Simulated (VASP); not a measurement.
Crystal: MoSe.

```
Mo Se
1.0
     0.00000    2.83929    2.83929
     2.83929    0.00000    2.83929
     2.83929    2.83929    0.00000
Mo Se
1 1
Direct
  0.00000 0.00000 0.00000
  0.25000 0.25000 0.25000
```

Base run:

- Program: VASP 6.6.1
- Functional: PBE
- Potentials or basis: VASP PAW PBE potentials, release 64 (Mo_sv, Se)
- Cutoff: 520 eV
- k mesh: 12 × 12 × 12
- Occupations: gaussian, width 0.05 eV
- Spin: no spin polarisation
- Hubbard terms: Mo d U = 4.0 eV

Its results: pressure 3.7 GPa.

Q: The run is repeated on the same cell with these changes: spin from no spin polarisation to collinear spin; further incar settings from ALGO = Normal; EDIFF = 1e-07; NBANDS = 17 to ALGO = Normal; EDIFF = 1e-07; NBANDS = 21. What comes out?

A: Pressure 13.7 GPa; net moment 2.92 μB per cell; site moments Mo +2.77; Se -0.12 μB.

Caveats: the cell stands under pressure; U without spin polarisation on a metal has little footing (at least some runs).

Of two timed runs behind this (PBE+U single point; inputs of 2 atoms), the shorter took 24 s of wall time and the longer 76 s, on one MPI rank of Intel Xeon 6975P-C (Granite Rapids). Launch command: `mpirun -np 1 vasp_std > vasp.out`. The hosts were shared with other jobs, which can slow a run.
